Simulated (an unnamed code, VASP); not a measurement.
As: VASP beside the unnamed code

File INCAR:

```
SYSTEM = As
PREC = Accurate
ENCUT = 600
EDIFF = 1E-6
ISMEAR = 0
SIGMA = 0.1
LREAL = .False.
LASPH = .True.
NELM = 100
ALGO = Normal
ISIF = 3
LWAVE = .False.
LCHARG = .False.
GGA = PE
IBRION = 2
NSW = 80
EDIFFG = -0.025
```

File KPOINTS:

```
regular mesh
0
Gamma
  4 4 2
  0 0 0
```

Contents of POSCAR:

```
As
1.0
   -2.9563491616      2.8157657759      2.8426403951
    2.9288931880     -2.9264312363      2.9258498820
    5.6889757881      5.5459304507     -0.1381214340
As
8
Direct
    0.0290471927      0.0388583014      0.0315120064
    0.5504716887      0.5334962441      0.5387851205
    0.2818705003      0.7846437936      0.2115663731
    0.7883416518      0.2988414905      0.7113083867
    0.7493076230      0.1726394207      0.2489411886
    0.2474143729      0.6633783143      0.7516158362
    0.4312793800      0.5187430873      1.0028140388
    0.9222675905     -0.0106006519      0.5034570497
```

Input for the unnamed code:

```yaml
crystal:
  lattice:
    - [-2.9563491616, 2.8157657759, 2.8426403951]
    - [2.928893188, -2.9264312363, 2.925849882]
    - [5.6889757881, 5.5459304507, -0.138121434]
  atoms:
    - { symbol: As, position: [0.0290471927, 0.0388583014, 0.0315120064] }
    - { symbol: As, position: [0.5504716887, 0.5334962441, 0.5387851205] }
    - { symbol: As, position: [0.2818705003, 0.7846437936, 0.2115663731] }
    - { symbol: As, position: [0.7883416518, 0.2988414905, 0.7113083867] }
    - { symbol: As, position: [0.749307623, 0.1726394207, 0.2489411886] }
    - { symbol: As, position: [0.2474143729, 0.6633783143, 0.7516158362] }
    - { symbol: As, position: [0.43127938, 0.5187430873, 1.0028140388] }
    - { symbol: As, position: [0.9222675905, -0.0106006519, 0.5034570497] }
basis:
  ecutwfc: 420
kpoints:
  mp_grid: { grid: [4, 4, 2] }
hamiltonian:
  xc: pbe
scf:
  occupations: { method: gaussian, width: 0.1 }
  lower_state_search: "off"
output:
  forces: true
  stress: true
  eigenvalues: true
relax:
  adjacent_minimum: "off"
  f_tol: 0.025
  max_steps: 60
  cell: { stress_tol: 0.25 }
```

Change from the starting cell: cell x2, atoms moved at random (sigma 0.05 Å) and cell strained at random (1.5 %), then relaxed without symmetry.

Alike in both runs: task relaxation of cell and atoms; functional PBE; k mesh 4 × 4 × 2; occupations gaussian, width 0.1 eV; no spin polarisation.

|  | VASP | unnamed code |
| --- | --- | --- |
| version | VASP 6.6.1 | unnamed code |
| potentials or method | VASP PAW PBE potentials, release 64 (As) | scalar-relativistic, plane waves, PAW |
| plane-wave cutoff (eV) | 600 | 420 |
| valence electrons in the cell | 40 | 120 |

|  | VASP | unnamed code | unnamed code less VASP |
| --- | --- | --- | --- |
| gap on the k mesh at the Fermi level, each at its own relaxed structure (eV) | 1.08 | 1.10 | +0.016 |
| relaxed volume (Å³/atom) | 24.34 | 24.36 | +0.016 |
| relaxed length of the cell vector where the two differ most in proportion (Å) | 5.036 | 5.026 | -0.0109 |

VASP's potentials hold 40 valence electrons a cell and the unnamed code's 120, so a difference there can come from the potentials and not from the codes.

How long it took:

|  | VASP | unnamed code |
| --- | --- | --- |
| wall time | not given | 215 s |
| run on | 1 core | 1 thread |
| processor | AMD EPYC 9R45 (Zen 5) | Intel Xeon at 2.5 GHz (Skylake/Cascade Lake) |
| launch command | `mpirun -np 1 vasp_std > vasp.out` | `dft run input.yaml --threads 1 --pin off --max-ram 2560MiB --backend cpu --events-out ev --progress --plain --runs-dir out` |

Each run was timed once on a shared host, so it is rough. The unnamed code's time covers its whole relaxation, of 6 steps. The unnamed code was a development build.
